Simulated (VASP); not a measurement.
# Al2O3 (R32) in VASP: notebook, part 3 of 3

VASP 6.6.1.

## Step 5: Relaxation of cell and atoms, PBE

Contents of INCAR:

```
PREC = Accurate ; ENCUT = 600
EDIFF = 1E-7 ; ISMEAR = 0
SIGMA = 0.1 ; LREAL = False
LASPH = True ; NELM = 120
ALGO = Normal ; ISIF = 3
LWAVE = False ; LCHARG = False
GGA = PE ; IBRION = 2
NSW = 90 ; EDIFFG = -0.04
GGA_COMPAT = False ; NELMIN = 4
```

Contents of KPOINTS:

```
regular mesh
0
Gamma
  6 6 6
```

Contents of POSCAR:

```
Al2O3
1.0
    2.0526288000      1.1850857900      2.4664977800
   -2.0526288000      1.1850857900      2.4664977800
    0.0000000000     -2.3701715800      2.4664977800
Al O
2 3
Direct
    0.3349770000      0.3349770000      0.3349770000
    0.6650230000      0.6650230000      0.6650230000
    0.1612730000      0.8387270000      0.5000000000
    0.5000000000      0.1612730000      0.8387270000
    0.8387270000      0.5000000000      0.1612730000
```

Potentials or basis: VASP PAW PBE potentials, release 64 (Al, O).

Run with:

```bash
> cat potpaw_PBE.64/Al/POTCAR potpaw_PBE.64/O/POTCAR > POTCAR
> mpirun -np 1 vasp_std > vasp.out
```

OUTCAR:

```text
PREC = Accurate
   ENCUT = 600
   EDIFF = 1E-7
   ISMEAR = 0
   LREAL = False
   LASPH = True
   NELM = 120
   ISIF = 3
   GGA = PE
   IBRION = 2
   NSW = 90
   EDIFFG = -0.04
   NELMIN = 4

 ion  position               nearest neighbor table
   1  0.335  0.335  0.335-   3 1.84   4 1.84   5 1.84   4 1.85   5 1.85   3 1.85   2 2.37   2 2.37
                             2 2.37   2 2.44
   2  0.665  0.665  0.665-   3 1.84   5 1.84   4 1.84   5 1.85   4 1.85   3 1.85   1 2.37   1 2.37
                             1 2.37   1 2.44
   3  0.161  0.839  0.500-   1 1.84   2 1.84   2 1.85   1 1.85
   4  0.500  0.161  0.839-   1 1.84   2 1.84   2 1.85   1 1.85
   5  0.839  0.500  0.161-   2 1.84   1 1.84   2 1.85   1 1.85

  LATTYP: Found a trigonal (rhomboedric) cell.
 ALAT       =     3.4207198978
 COS(alpha) =     0.2798618741

  Lattice vectors:

 A1 = (   2.0526288000,   1.1850857900,   2.4664977800)
 A2 = (  -2.0526288000,   1.1850857900,   2.4664977800)
 A3 = (   0.0000000000,  -2.3701715800,   2.4664977800)

Analysis of symmetry for initial positions (statically):
=====================================================================
 Subroutine PRICEL returns:
 Original cell was already a primitive cell.

 Routine SETGRP: Setting up the symmetry group for a
 trigonal (rhombohedral) supercell.

 Subroutine GETGRP returns: Found  6 space group operations
 (whereof  6 operations were pure point group operations)
 out of a pool of 12 trial point group operations.

The static configuration has the point symmetry D_3 .

Analysis of symmetry for dynamics (positions and initial velocities):
=====================================================================
 Subroutine PRICEL returns:
 Original cell was already a primitive cell.

 Routine SETGRP: Setting up the symmetry group for a
 trigonal (rhombohedral) supercell.

 Subroutine GETGRP returns: Found  6 space group operations
 (whereof  6 operations were pure point group operations)
 out of a pool of 12 trial point group operations.

The dynamic configuration has the point symmetry D_3 .

 Subroutine INISYM returns: Found  6 space group operations
 (whereof  6 operations are pure point group operations),
 and found     1 'primitive' translations
[... 119 lines left out ...]
   IMIX   =      4    mixing-type and parameters
     AMIX     =   0.40;   BMIX     =  1.00
     AMIX_MAG =   1.60;   BMIX_MAG =  1.00
  volume/ion in A,a.u.               =       7.20        48.59
  Fermi-wavevector in a.u.,A,eV,Ry     =   1.430149  2.702589 27.828338  2.045325
  Thomas-Fermi vector in A             =   2.550025
   LORBIT       =      0    0 simple, 1 ext, 2 COOP (PROOUT), +10 PAW based schemes
   GGA     = PE    functional components
   LHFCALC =     F    Hartree Fock is set to
   AEXX    =    0.0000 exact exchange contribution
   IVDW    =     0    specifies the selected vdW correction
   LEPSILON=     F    determine dielectric tensor
   LRPA    =     F    only Hartree local field effects (RPA)
 conjugate gradient relaxation of ions
 non-spin polarized calculation
 Gauss-broadening in eV      SIGMA  =   0.10
  energy-cutoff  :      600.00
  volume of cell :       36.00
 maximum number of plane-waves:      1214
   NGX = 13   NGY = 13   NGZ = 13

--------------------------------------- Ionic step        1  -------------------------------------------

 number of electron      23.9999985 magnetization

 Free energy of the ion-electron system (eV)
  ---------------------------------------------------
  ext. energy  EPLUGINS =         0.00000000
  ---------------------------------------------------
  free energy    TOTEN  =       -31.25433588 eV

  energy without entropy =      -31.25433588  energy(sigma->0) =      -31.25433588

 E-fermi :  10.6267     XC(G=0): -12.5706

 val. band max:       10.1020163657   @ k =   0.5000   0.5000   0.5000
 cond. band min:      13.7094273156   @ k =   0.0000   0.0000   0.0000
 fundamental gap:      3.6074109499
 Fermi energy:        10.6266725187

 k-point     1 :       0.0000    0.0000    0.0000
  band No.  band energies     occupation
      1     -12.1971      2.00000
      2      -7.5818      2.00000
      3      -7.5818      2.00000
      4       3.3907      2.00000
      5       3.3907      2.00000
      6       3.6746      2.00000
[... 557 lines left out ...]
  FREE ENERGIE OF THE ION-ELECTRON SYSTEM (eV)
  ---------------------------------------------------
  free  energy   TOTEN  =       -34.6533678364 eV

  energy  without entropy=      -34.6533678364  energy(sigma->0) =      -34.65336784

[... ionic steps 4 to 7 ...]

--------------------------------------- Ionic step        8  -------------------------------------------

 number of electron      24.0000015 magnetization

------------------------ aborting loop because EDIFF is reached ----------------------------------------
[... 73 lines left out ...]
--------------------------------------- Ionic step       10  -------------------------------------------

 number of electron      24.0000016 magnetization

 Free energy of the ion-electron system (eV)
  ---------------------------------------------------
  ext. energy  EPLUGINS =         0.00000000
  ---------------------------------------------------
  free energy    TOTEN  =       -35.33687357 eV

  energy without entropy =      -35.33687357  energy(sigma->0) =      -35.33687357

 E-fermi :   6.9525     XC(G=0): -11.2792

 val. band max:        6.5468326865   @ k =   0.3333   0.3333   0.3333
 cond. band min:       9.9294700904   @ k =   0.0000   0.0000   0.0000
 fundamental gap:      3.3826374039
 Fermi energy:         6.9524782992

 k-point     1 :       0.0000    0.0000    0.0000
  band No.  band energies     occupation
      1     -13.3716      2.00000
      2     -10.2860      2.00000
      3     -10.2860      2.00000
      4       1.2050      2.00000
      5       1.2050      2.00000
      6       1.2363      2.00000
[... 479 lines left out ...]
  FREE ENERGIE OF THE ION-ELECTRON SYSTEM (eV)
  ---------------------------------------------------
  free  energy   TOTEN  =       -35.3368735721 eV

  energy  without entropy=      -35.3368735721  energy(sigma->0) =      -35.33687357

 reached required accuracy - stopping structural energy minimisation
```

Wall time 72 s (1 thread of Intel Xeon 6975P-C (Granite Rapids), shared host); peak memory 0.16 GiB.

What came out:

- Free energy: -35.3369 eV
- Relaxed volume: 9.17 Å³/atom
- Relaxed cell: a = 3.618 Å, b = 3.618 Å, c = 3.618 Å, α = 81.27°, β = 81.27°, γ = 81.27°
- Space group after relaxing (to 0.05 Å): R32 (No. 155)
- Energy gained by relaxing: 816.5 meV/atom
- Ionic steps: 10
- Pressure after relaxing: 0.0 GPa
- Band gap on the k mesh: 3.38 eV, indirect (least direct gap 4.40 eV)

Forces in eV/Å, atoms in the order of the input:
```
Al   0.000  0.000  0.003
Al   0.000  0.000 -0.003
O    0.000  0.000  0.000
O    0.000  0.000  0.000
O    0.000  0.000  0.000
```

Stress tensor (GPa, compression positive):
```
-0.11  0.00  0.00
 0.00 -0.11  0.00
 0.00  0.00  0.10
```

The path:
```csv
step,energy change (eV),largest force (eV/Å),pressure (GPa),volume (Å³)
1,0.0000,2.0145,72.46,36.00
2,-2.5390,1.7938,-27.19,54.89
3,-3.3990,1.9501,-7.12,47.17
4,-3.9558,1.1058,-1.47,46.14
5,-4.0301,0.6785,2.22,45.57
6,-4.0305,0.7078,1.95,45.61
7,-4.0781,0.1208,-1.80,46.23
8,-4.0785,0.0921,-2.08,46.29
9,-4.0805,0.0676,1.45,45.56
10,-4.0825,0.0025,-0.04,45.86
```

Final structure:
```
Al O
1.0
     2.35613    1.36031    2.38491
    -2.35613    1.36031    2.38491
     0.00000   -2.72063    2.38491
Al O
2 3
Direct
  0.29946 0.29946 0.29946
  0.70054 0.70054 0.70054
  0.19713 0.80287 0.50000
  0.50000 0.19713 0.80287
  0.80287 0.50000 0.19713
```

Levels at points of the mesh, in eV from the valence-band top:
```csv
k point,band 8,band 9,band 10,band 11,band 12,band 13,band 14,band 15,band 16
"(0.00, 0.00, 0.00)",-3.41,-3.41,-1.39,-1.39,-1.02,3.38,7.29,7.29,8.48
"(0.50, 0.00, 0.00)",-3.03,-2.66,-2.34,-1.68,-1.24,5.28,7.01,7.76,10.65
"(0.50, 0.50, 0.00)",-3.41,-2.76,-1.78,-1.54,-0.17,6.60,7.36,7.66,10.81
"(0.50, 0.50, 0.50)",-3.92,-1.87,-1.87,-0.39,-0.39,8.57,8.57,9.09,9.83
```

Caveat: the volume moved by over 15 % at a fixed basis, so the end points are rough. A hybrid or GW would open this gap; PBE tends to underestimate it.

## Step 6: Relaxation of cell and atoms, PBE

This run uses another cell than the first one, of 9.20 Å³/atom, 1.277 times its volume.

Contents of INCAR:

```
SYSTEM = Al2O3
PREC = Accurate
ENCUT = 600
EDIFF = 1E-7
ISMEAR = 0
SIGMA = 0.02
LREAL = .False.
LASPH = .True.
NELM = 120
ALGO = Normal
ISIF = 3
LWAVE = .False.
LCHARG = .False.
GGA = PE
IBRION = 2
NSW = 100
EDIFFG = -0.01
GGA_COMPAT = .False.
NELMIN = 4
```

Contents of KPOINTS:

```
regular mesh
0
Gamma
  6 6 6
  0 0 0
```

Contents of POSCAR:

```
Al2O3
1.0
    2.3582578632      1.3615408121      2.3864860207
   -2.3582578632      1.3615408121      2.3864860207
    0.0000000000     -2.7230816243      2.3864860207
Al O
2 3
Direct
    0.2993208954      0.2993208954      0.2993208954
    0.7006791046      0.7006791046      0.7006791046
    0.1972350473      0.8027649527      0.5000000000
    0.5000000000      0.1972350473      0.8027649527
    0.8027649527      0.5000000000      0.1972350473
```

Potentials or basis: VASP PAW PBE potentials, release 64 (Al, O).

Run with:

```bash
> cat potpaw_PBE.64/Al/POTCAR potpaw_PBE.64/O/POTCAR > POTCAR
> mpirun -np 1 vasp_std > vasp.out
```

OUTCAR:

```text
SYSTEM = Al2O3
   PREC = Accurate
   ENCUT = 600
   EDIFF = 1E-7
   ISMEAR = 0
   LREAL = .False.
   LASPH = .True.
   NELM = 120
   ISIF = 3
   GGA = PE
   IBRION = 2
   NSW = 100
   EDIFFG = -0.01
   NELMIN = 4

 ion  position               nearest neighbor table
   1  0.299  0.299  0.299-   3 1.90   5 1.90   4 1.90   5 2.03   3 2.03   4 2.03   2 2.77   2 2.77
                             2 2.77   2 2.87   2 3.32   2 3.32   2 3.32
   2  0.701  0.701  0.701-   3 1.90   4 1.90   5 1.90   4 2.03   3 2.03   5 2.03   1 2.77   1 2.77
                             1 2.77   1 2.87   1 3.32   1 3.32   1 3.32
   3  0.197  0.803  0.500-   1 1.90   2 1.90   2 2.03   1 2.03
   4  0.500  0.197  0.803-   2 1.90   1 1.90   2 2.03   1 2.03
   5  0.803  0.500  0.197-   1 1.90   2 1.90   1 2.03   2 2.03

  LATTYP: Found a trigonal (rhomboedric) cell.
 ALAT       =     3.6208409326
 COS(alpha) =     0.1516136241

  Lattice vectors:

 A1 = (   2.3582578632,   1.3615408121,   2.3864860207)
 A2 = (  -2.3582578632,   1.3615408121,   2.3864860207)
 A3 = (   0.0000000000,  -2.7230816243,   2.3864860207)

Analysis of symmetry for initial positions (statically):
=====================================================================
 Subroutine PRICEL returns:
 Original cell was already a primitive cell.

 Routine SETGRP: Setting up the symmetry group for a
 trigonal (rhombohedral) supercell.

 Subroutine GETGRP returns: Found  6 space group operations
 (whereof  6 operations were pure point group operations)
 out of a pool of 12 trial point group operations.

The static configuration has the point symmetry D_3 .

Analysis of symmetry for dynamics (positions and initial velocities):
=====================================================================
 Subroutine PRICEL returns:
 Original cell was already a primitive cell.

[... 135 lines left out ...]
  Fermi-wavevector in a.u.,A,eV,Ry     =   1.318159  2.490960 23.640718  1.737544
  Thomas-Fermi vector in A             =   2.448149
   LORBIT       =      0    0 simple, 1 ext, 2 COOP (PROOUT), +10 PAW based schemes
   GGA     = PE    functional components
   LHFCALC =     F    Hartree Fock is set to
   AEXX    =    0.0000 exact exchange contribution
   IVDW    =     0    specifies the selected vdW correction
   LEPSILON=     F    determine dielectric tensor
   LRPA    =     F    only Hartree local field effects (RPA)
 conjugate gradient relaxation of ions
 non-spin polarized calculation
 Gauss-broadening in eV      SIGMA  =   0.02
  energy-cutoff  :      600.00
  volume of cell :       45.98
 maximum number of plane-waves:      1558
 NGX is ok and might be reduce to    30
   NGX = 15   NGY = 15   NGZ = 15

--------------------------------------- Ionic step        1  -------------------------------------------

 number of electron      24.0000014 magnetization

 Free energy of the ion-electron system (eV)
  ---------------------------------------------------
  ext. energy  EPLUGINS =         0.00000000
  ---------------------------------------------------
  free energy    TOTEN  =       -35.36597864 eV

  energy without entropy =      -35.36597864  energy(sigma->0) =      -35.36597864

------------------------ aborting loop because EDIFF is reached ----------------------------------------

  FORCE on cell =-STRESS in cart. coord.  units (eV):
  Direction    XX          YY          ZZ          XY          YZ          ZX
  --------------------------------------------------------------------------------------
  -------------------------------------------------------------------------------------
  Total       -0.0990629     -0.0990629     -0.1601448      0.0000000      0.0000000     -0.0000000
  in kB       -3.4521488     -3.4521488     -5.5807349      0.0000000      0.0000000     -0.0000000
  external PRESSURE =      -4.1616775 kB  Pullay stress =       0.0000000 kB
[... 65 lines left out ...]
--------------------------------------- Ionic step        3  -------------------------------------------

 number of electron      24.0000014 magnetization

 Free energy of the ion-electron system (eV)
  ---------------------------------------------------
  ext. energy  EPLUGINS =         0.00000000
  ---------------------------------------------------
  free energy    TOTEN  =       -35.36610914 eV

  energy without entropy =      -35.36610914  energy(sigma->0) =      -35.36610914

 E-fermi :   6.6250     XC(G=0): -11.2768

 val. band max:        6.5436274488   @ k =   0.3333   0.3333   0.3333
 cond. band min:       9.9191996844   @ k =   0.0000   0.0000   0.0000
 fundamental gap:      3.3755722356
 Fermi energy:         6.6250006850

 k-point     1 :       0.0000    0.0000    0.0000
  band No.  band energies     occupation
      1     -13.3751      2.00000
      2     -10.2912      2.00000
      3     -10.2912      2.00000
      4       1.2013      2.00000
      5       1.2013      2.00000
      6       1.2310      2.00000
[... 433 lines left out ...]
      3     -10.7552      2.00000
      4      -0.9185      2.00000
      5      -0.0727      2.00000
      6       1.4882      2.00000
[... 8 lines left out ...]
     15      14.5077      0.00000
     16      16.7835      0.00000

 [... further k-points ...]
[... 5 lines left out ...]
  --------------------------------------------------------------------------------------
  -------------------------------------------------------------------------------------
  Total       -0.0044618     -0.0044618      0.0141111      0.0000000     -0.0000000      0.0000000
  in kB       -0.1557952     -0.1557952      0.4927249      0.0000000     -0.0000000      0.0000000
  external PRESSURE =       0.0603782 kB  Pullay stress =       0.0000000 kB
[... 20 lines left out ...]
  FREE ENERGIE OF THE ION-ELECTRON SYSTEM (eV)
  ---------------------------------------------------
  free  energy   TOTEN  =       -35.3661091439 eV

  energy  without entropy=      -35.3661091438  energy(sigma->0) =      -35.36610914

 reached required accuracy - stopping structural energy minimisation
```

OSZICAR:

```text
N       E                     dE             d eps       ncg     rms          rms(c)
DAV:   1     0.125202035862E+03    0.12520E+03   -0.14484E+04  1024   0.159E+03
DAV:   2    -0.346660266879E+02   -0.15987E+03   -0.15519E+03  1328   0.299E+02
DAV:   3    -0.399256155945E+02   -0.52596E+01   -0.52550E+01  1320   0.645E+01
[... 24 lines left out ...]
DAV:   3    -0.353661119099E+02    0.34723E-05   -0.19867E-05  1376   0.383E-02    0.974E-03
DAV:   4    -0.353661095329E+02    0.23770E-05   -0.27816E-06  1304   0.152E-02    0.205E-03
DAV:   5    -0.353661093350E+02    0.19789E-06   -0.27954E-07  1072   0.433E-03    0.490E-04
DAV:   6    -0.353661091537E+02    0.18128E-06   -0.25611E-08   704   0.146E-03    0.221E-04
DAV:   7    -0.353661091439E+02    0.98498E-08   -0.24300E-09   656   0.446E-04
   3 F= -.35366109E+02 E0= -.35366109E+02  d E =-.130501E-03
```

It took 27 s on 1 thread of Intel Xeon 6975P-C (Granite Rapids), shared host; peak memory 0.17 GiB.

What came out:

| Item | Value |
| --- | --- |
| Free energy | -35.3661 eV |
| Relaxed volume | 9.18 Å³/atom |
| Relaxed cell | a = 3.618 Å, b = 3.618 Å, c = 3.618 Å, α = 81.29°, β = 81.29°, γ = 81.29° |
| Space group after relaxing (to 0.05 Å) | R32 (No. 155) |
| Energy gained by relaxing | 0.0 meV/atom |
| Ionic steps | 3 |
| Pressure after relaxing | 0.0 GPa |
| Largest force after relaxing | 0.009 eV/Å |
| Band gap on the k mesh | 3.38 eV, indirect (least direct gap 4.39 eV) |

Forces on the atoms (eV/Å):
```
Al   0.000  0.000  0.009
Al   0.000  0.000 -0.009
O    0.000  0.000  0.000
O    0.000  0.000  0.000
O    0.000  0.000  0.000
```

Step by step:
```
step  energy change (eV)  largest force (eV/Å)  pressure (GPa)  volume (Å³)
   1              0.0000                0.0103           -0.42        45.98
   2             -0.0001                0.0081            0.32        45.82
   3             -0.0001                0.0091            0.01        45.88
```

Final structure:
```
Al O
1.0
     2.35696    1.36079    2.38436
    -2.35696    1.36079    2.38436
     0.00000   -2.72158    2.38436
Al O
2 3
Direct
  0.29936 0.29936 0.29936
  0.70064 0.70064 0.70064
  0.19723 0.80277 0.50000
  0.50000 0.19723 0.80277
  0.80277 0.50000 0.19723
```

A k mesh can miss the band edges. PBE gaps usually lie below the measured ones, often by a third to a half.

## Step 7: Overview

```csv
task,cell,smearing,gap on the mesh (eV),pressure (GPa),relaxed volume (Å³/atom),largest force (eV/Å)
single point,"a = 3.421 Å, angles 73.7°, 5 atoms",gaussian 0.1 eV,3.61,72.5,-,2.01
single point,"a = 3.621 Å, angles 81.3°, 5 atoms",gaussian 0.1 eV,3.36,-0.4,-,0.01
single point,"a = 3.621 Å, angles 81.3°, 5 atoms",gaussian 0.02 eV,3.36,-0.4,-,0.01
relaxation of cell and atoms,"relaxed from a = 3.421 Å, angles 73.7°, 5 atoms",gaussian 0.1 eV,3.38,0.0,9.17,-
relaxation of cell and atoms,"relaxed from a = 3.621 Å, angles 81.3°, 5 atoms",gaussian 0.02 eV,3.38,0.0,9.18,0.01
```

Alike in all rows: level PBE; potentials or basis VASP PAW PBE potentials, release 64 (Al, O); no spin polarisation; k mesh 6 × 6 × 6; cutoff (eV) 600.

Caveats: forces of over 1 eV/Å act on the atoms, so gaps and moduli don't describe the material at rest (some runs); the volume moved by over 15 % at a fixed basis, so the end points are rough (some runs).

Absolute energies hang on the potentials; compare differences alone.
